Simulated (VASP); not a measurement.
# ZrSeS (an interface model) in VASP: single point with PBE+D3(BJ)

Aim: the single point of ZrSeS (an interface model) with PBE+D3(BJ).

All numbers are computed with VASP 6.6.1; they aren't measurements. Logs are shortened: lines on timing, memory, paths and dates and some standing lists are left out, and cuts for length are marked.

## Step 1: The cell of the first run

The cell holds layers of an interface, 6 atoms: a = 3.648 Å, b = 3.648 Å, c = 24.260 Å, α = 90.00°, β = 90.00°, γ = 120.00°.

## Step 2: Single point, PBE+D3(BJ)

INCAR reads:

```
PREC = Accurate ; ENCUT = 400
EDIFF = 1E-6 ; ISMEAR = 0
SIGMA = 0.04 ; LREAL = F
LASPH = T ; NELM = 120
ALGO = Normal ; ISIF = 2
LWAVE = F ; LCHARG = F
LDIPOL = T ; IDIPOL = 3
DIPOL = 0.5 0.5 0.497 ; GGA = PE
IVDW = 12 ; NBANDS = 33
GGA_COMPAT = F ; NELMDL = -8
```

KPOINTS reads:

```
regular mesh
0
Gamma
  12 12 1
```

POSCAR reads:

```
ZrSeS
1.0
    3.6484482551      0.0000000000      0.0000000000
   -1.8242241276      3.1596488733      0.0000000000
    0.0000000000      0.0000000000     24.2600000000
S Zr Se
2 2 2
Direct
    0.3333333333      0.6666666667      0.3149425901
    0.6666666667      0.3333333333      0.4351489837
    0.0000000000      0.0000000000      0.3750063684
    0.0000000000      0.0000000000      0.6194839085
    0.3333333333      0.6666666667      0.5520464126
    0.6666666667      0.3333333333      0.6872958917
```

Potentials or basis: VASP PAW PBE potentials, release 64 (S, Zr_sv, Se).

Command:

```
cat potpaw_PBE.64/S/POTCAR potpaw_PBE.64/Zr_sv/POTCAR potpaw_PBE.64/Se/POTCAR > POTCAR
mpirun -np 1 vasp_std > vasp.out
```

OUTCAR:

```text
PREC = Accurate
   ENCUT = 400
   EDIFF = 1E-6
   ISMEAR = 0
   LREAL = F
   LASPH = T
   NELM = 120
   ISIF = 2
   GGA = PE
   IVDW = 12
   NELMDL = -8
 IVDW          = 12

 ion  position               nearest neighbor table
   1  0.333  0.667  0.315-   3 2.56   3 2.56   3 2.56
   2  0.667  0.333  0.435-   3 2.56   3 2.56   3 2.56
   3  0.000  0.000  0.375-   1 2.56   1 2.56   1 2.56   2 2.56   2 2.56   2 2.56
   4  0.000  0.000  0.619-   5 2.67   5 2.67   5 2.67   6 2.67   6 2.67   6 2.67
   5  0.333  0.667  0.552-   4 2.67   4 2.67   4 2.67
   6  0.667  0.333  0.687-   4 2.67   4 2.67   4 2.67

  LATTYP: Found a hexagonal cell.
 ALAT       =     3.6484482551
 C/A-ratio  =     6.6494022400

  Lattice vectors:

 A1 = (   3.6484482551,   0.0000000000,   0.0000000000)
 A2 = (  -1.8242241276,   3.1596488733,   0.0000000000)
 A3 = (   0.0000000000,   0.0000000000,  24.2600000000)

Analysis of symmetry for initial positions (statically):
=====================================================================
 Subroutine PRICEL returns:
 Original cell was already a primitive cell.

 Routine SETGRP: Setting up the symmetry group for a
 hexagonal supercell.

 Subroutine GETGRP returns: Found  6 space group operations
 (whereof  6 operations were pure point group operations)
 out of a pool of 24 trial point group operations.

The static configuration has the point symmetry C_3v.

Analysis of symmetry for dynamics (positions and initial velocities):
=====================================================================
 Subroutine PRICEL returns:
 Original cell was already a primitive cell.

 Routine SETGRP: Setting up the symmetry group for a
 hexagonal supercell.

 Subroutine GETGRP returns: Found  6 space group operations
 (whereof  6 operations were pure point group operations)
 out of a pool of 24 trial point group operations.

The dynamic configuration has the point symmetry C_3v.

 Subroutine INISYM returns: Found  6 space group operations
 (whereof  6 operations are pure point group operations),
 and found     1 'primitive' translations

----------------------------------------------------------------------------------------

                                     Primitive cell

  volume of cell :     279.6648

  direct lattice vectors                    reciprocal lattice vectors
     3.648448255  0.000000000  0.000000000     0.274089128  0.158245432  0.000000000
    -1.824224128  3.159648873  0.000000000     0.000000000  0.316490863  0.000000000
     0.000000000  0.000000000 24.260000000     0.000000000  0.000000000  0.041220115

[... 97 lines left out ...]
   NUPDOWN=      -1.0000    fix difference up-down
   EMIN   =  10.00;   EMAX   =-10.00  energy-range for DOS
   EFERMI =   0.00;   METHOD = LEGACY
   ISMEAR =     0;   SIGMA  =   0.04  broadening in eV -4-tet -1-fermi 0-gaus
   EFERMI_NEDOS =   21; number of points for ismear=-14 and -15
   IALGO  =     38    algorithm
   IMIX   =      4    mixing-type and parameters
     AMIX     =   0.40;   BMIX     =  1.00
     AMIX_MAG =   1.60;   BMIX_MAG =  1.00
  volume/ion in A,a.u.               =      46.61       314.55
  Fermi-wavevector in a.u.,A,eV,Ry     =   0.909793  1.719260 11.261862  0.827723
  Thomas-Fermi vector in A             =   2.033879
   LORBIT       =      0    0 simple, 1 ext, 2 COOP (PROOUT), +10 PAW based schemes
   GGA     = PE    functional components
   LHFCALC =     F    Hartree Fock is set to
   AEXX    =    0.0000 exact exchange contribution
   IVDW    =    12    specifies the selected vdW correction
   LEPSILON=     F    determine dielectric tensor
   LRPA    =     F    only Hartree local field effects (RPA)
 non-spin polarized calculation
 Gauss-broadening in eV      SIGMA  =   0.04
  energy-cutoff  :      400.00
  volume of cell :      279.66
 maximum number of plane-waves:      5121
 NGX is ok and might be reduce to    24
   NGX = 11   NGY = 11   NGZ = 79

 dipolmoment           0.000000      0.000000      0.002850 electrons x Angstroem

 number of electron      48.0000005 magnetization

 dipolmoment           0.000000      0.000000     -0.005806 electrons x Angstroem

 Free energy of the ion-electron system (eV)
  ---------------------------------------------------
  ext. energy  EPLUGINS =         0.00000000
  ---------------------------------------------------
  free energy    TOTEN  =       -40.87033929 eV

  energy without entropy =      -40.86954910  energy(sigma->0) =      -40.86994420

 E-fermi :  -0.0076     XC(G=0):  -5.2511

 val. band max:       -0.2794473550   @ k =   0.0833   0.0000   0.0000
 cond. band min:      -0.0067179973   @ k =   0.5000   0.0000   0.0000
 fundamental gap:      0.2727293577
 Fermi energy:        -0.0076484768

 k-point     1 :       0.0000    0.0000    0.0000
  band No.  band energies     occupation
      1     -49.8608      2.00000
      2     -49.4062      2.00000
      3     -27.9312      2.00000
      4     -27.7719      2.00000
      5     -27.7719      2.00000
      6     -27.4861      2.00000
[... 673 lines left out ...]
     32       4.2577      0.00000
     33       4.6872      0.00000

------------------------ aborting loop because EDIFF is reached ----------------------------------------

 vacuum level on the upper side and lower side of the slab       (xc-potential included)        -0.169        -0.117

 Edisp (eV)   -1.95379

 E8    (eV) :    -0.8840

  FORCE on cell =-STRESS in cart. coord.  units (eV):
  Direction    XX          YY          ZZ          XY          YZ          ZX
  --------------------------------------------------------------------------------------
  -------------------------------------------------------------------------------------
  Total       1.37715     1.37715    -0.00203    -0.00000     0.00000     0.00000
  in kB       7.88960     7.88960    -0.01165    -0.00000     0.00000     0.00000
  external pressure =        5.26 kB  Pullay stress =        0.00 kB

 VOLUME and BASIS-vectors are now :
 -----------------------------------------------------------------------------
  energy-cutoff  :      400.00
  volume of cell :      279.66
      direct lattice vectors                 reciprocal lattice vectors
     3.648448255  0.000000000  0.000000000     0.274089128  0.158245432  0.000000000
    -1.824224128  3.159648873  0.000000000     0.000000000  0.316490863  0.000000000
     0.000000000  0.000000000 24.260000000     0.000000000  0.000000000  0.041220115

 POSITION                                       TOTAL-FORCE (eV/Angst)
 -----------------------------------------------------------------------------------
     -0.00000      2.10643      7.64051        -0.000000      0.000000     -0.009732
      1.82422      1.05322     10.55671        -0.000000     -0.000000      0.008595
      0.00000      0.00000      9.09765        -0.000000     -0.000000      0.000611
      0.00000      0.00000     15.02868         0.000000     -0.000000     -0.002867
     -0.00000      2.10643     13.39265         0.000000     -0.000000     -0.019191
      1.82422      1.05322     16.67380        -0.000000     -0.000000      0.022584
 -----------------------------------------------------------------------------------
    total drift:                               -0.000000     -0.000000     -0.000324

  FREE ENERGIE OF THE ION-ELECTRON SYSTEM (eV)
  ---------------------------------------------------
  free  energy   TOTEN  =       -42.8241263817 eV

  energy  without entropy=      -42.8233361987  energy(sigma->0) =      -42.82373129

 vacuum level on the upper side and lower side of the slab         5.221         5.272
```

OSZICAR:

```text
N       E                     dE             d eps       ncg     rms          rms(c)
DAV:   1     0.335910378959E+03    0.33591E+03   -0.19470E+04  1478   0.998E+02
DAV:   2    -0.864700632944E+01   -0.34456E+03   -0.33336E+03  1635   0.270E+02
DAV:   3    -0.419429533058E+02   -0.33296E+02   -0.32924E+02  1922   0.708E+01
[... 19 lines left out ...]
DAV:  23    -0.408702852644E+02   -0.19885E-04   -0.54416E-07  1074   0.239E-03    0.931E-04
DAV:  24    -0.408703211504E+02   -0.35886E-04   -0.16508E-06  1134   0.297E-03    0.622E-04
DAV:  25    -0.408703286445E+02   -0.74941E-05   -0.33467E-07  1114   0.138E-03    0.397E-04
DAV:  26    -0.408703363820E+02   -0.77375E-05   -0.46337E-07  1050   0.124E-03    0.244E-04
DAV:  27    -0.408703389519E+02   -0.25699E-05   -0.15095E-07  1046   0.772E-04    0.222E-04
DAV:  28    -0.408703392880E+02   -0.33610E-06   -0.26305E-08   899   0.425E-04
   1 F= -.42824126E+02 E0= -.42823731E+02  d E =-.790183E-03
```

stdout:

```text
POSCAR found type information on POSCAR S ZrSe
 POSCAR found :  3 types and       6 ions
 scaLAPACK will be used
 LDA part: xc-table for (Slater+PW92), standard interpolation
 POSCAR, INCAR and KPOINTS ok, starting setup
 FFT: planning ... GRIDC
 FFT: planning ... GRID_SOFT
 FFT: planning ... GRID
 WAVECAR not read
 entering main loop
```

Wall time 5.5 min (1 thread of Intel Xeon 8481C, shared host); peak memory 0.36 GiB.

Results:

```
Free energy                : -42.8241 eV
Largest force              : 0.023 eV/Å
Band gap on the k mesh     : zero (bands 24 and 25 overlap by 0.02 eV)
Dispersion energy per atom : -0.326 eV
```

Forces on the atoms (eV/Å):
```
S    0.000  0.000 -0.010
S    0.000  0.000  0.009
Zr   0.000  0.000  0.001
Zr   0.000  0.000 -0.003
Se   0.000  0.000 -0.019
Se   0.000  0.000  0.023
```

Levels at points of the mesh, in eV from the Fermi level:
```
           k point  band 21  band 22  band 23  band 24  band 25  band 26  band 27  band 28
(0.00, 0.00, 0.00)    -1.06    -1.06     0.02     0.02     0.67     0.67     1.07     1.07
(0.50, 0.00, 0.00)    -2.38    -1.98    -1.63    -1.07     0.00     0.13     2.44     2.76
```

The gap in the log of VASP goes by the Fermi energy; the results here count the filled bands.